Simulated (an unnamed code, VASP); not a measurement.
BN: VASP beside the unnamed code

INCAR

```
PREC = Accurate
ENCUT = 520
EDIFF = 1E-6
ISMEAR = 0
SIGMA = 0.05
LREAL = F
LASPH = T
NELM = 100
ALGO = Normal
ISIF = 2
LWAVE = F
LCHARG = T
GGA = PE
LELF = T
LVHAR = T
NBANDS = 36
```

The input KPOINTS:

```
Automatic mesh
0
Gamma
  10 10 2
```

Contents of POSCAR:

```
BN
1.0
    1.8130010000     -1.8130010000      0.0000000000
    1.8130010000      0.0000000000     -1.8130010000
    7.8293542692      7.8293542692      7.8293542692
B N
6 6
Direct
    0.6666666667      0.6666666667      0.0578602655
    0.0000000000      0.0000000000      0.8297421422
    0.3333333333      0.3333333333      0.2122366408
    0.6666666667      0.6666666667      0.5209893915
    0.0000000000      0.0000000000      0.3666130162
    0.3333333333      0.3333333333      0.6753657668
    0.6666666667      0.6666666667      0.4052071100
    1.0000000000      1.0000000000      0.2508307347
    0.3333333333      0.3333333333      0.5595834853
    0.6666666667      0.6666666667      0.8683362360
    0.0000000000      0.0000000000      0.7139598607
    0.3333333333      0.3333333333      0.0964543593
```

Input for the unnamed code:

```yaml
crystal:
  lattice:
    - [1.813001, -1.813001, 0.0]
    - [1.813001, 0.0, -1.813001]
    - [7.8293542692, 7.8293542692, 7.8293542692]
  atoms:
    - { symbol: B, position: [0.6666666667, 0.6666666667, 0.0578602655] }
    - { symbol: B, position: [0.0, 0.0, 0.8297421422] }
    - { symbol: B, position: [0.3333333333, 0.3333333333, 0.2122366408] }
    - { symbol: B, position: [0.6666666667, 0.6666666667, 0.5209893915] }
    - { symbol: B, position: [0.0, 0.0, 0.3666130162] }
    - { symbol: B, position: [0.3333333333, 0.3333333333, 0.6753657668] }
    - { symbol: "N", position: [0.6666666667, 0.6666666667, 0.40520711] }
    - { symbol: "N", position: [1.0, 1.0, 0.2508307347] }
    - { symbol: "N", position: [0.3333333333, 0.3333333333, 0.5595834853] }
    - { symbol: "N", position: [0.6666666667, 0.6666666667, 0.868336236] }
    - { symbol: "N", position: [0.0, 0.0, 0.7139598607] }
    - { symbol: "N", position: [0.3333333333, 0.3333333333, 0.0964543593] }
basis:
  ecutwfc: 420
kpoints:
  mp_grid: { grid: [10, 10, 2] }
hamiltonian:
  xc: pbe
scf:
  occupations: { method: gaussian, width: 0.05 }
output:
  forces: true
  stress: true
  eigenvalues: true
```

Alike in both runs: task single point; functional PBE; k mesh 10 × 10 × 2; occupations gaussian, width 0.05 eV; no spin polarisation.

|  | VASP | unnamed code |
| --- | --- | --- |
| version | VASP 6.6.1 | unnamed code |
| potentials or method | VASP PAW PBE potentials, release 64 (B, N) | scalar-relativistic, plane waves, PAW |
| plane-wave cutoff (eV) | 520 | 420 |
| valence electrons in the cell | 48 | 48 |

```csv
,VASP,unnamed code,unnamed code less VASP
gap on the k mesh at the Fermi level (eV),1.18,1.18,-0.001
least direct gap on the mesh (eV),1.96,1.95,-0.005
pressure (GPa),-6.5,-6.7,-0.20
"traceless stress, the component that is largest in VASP (GPa)",-4.05,-4.03,+0.018
rms of the force components (eV/Å),0.741,0.740,-0.0009
```

Atom by atom the forces differ by 0.003 eV/Å (rms over components).

How long it took:

|  | VASP | unnamed code |
| --- | --- | --- |
| wall time | not given | 2.5 s |
| run on | 1 core | 2 threads |
| processor | Intel Xeon Platinum 8559C (Emerald Rapids) | AMD EPYC 7R43 (Zen 3) |
| launch command | `mpirun -np 1 vasp_std > vasp.out` | `dft run input.yaml --threads 2 --pin off --max-ram 5120MiB --backend cpu --events-out ev --progress --plain --runs-dir out` |

Each run was timed once on a shared host, so it is rough. A run may also have computed things that aren't shown. The unnamed code was a development build. These times show the scale of the cost.
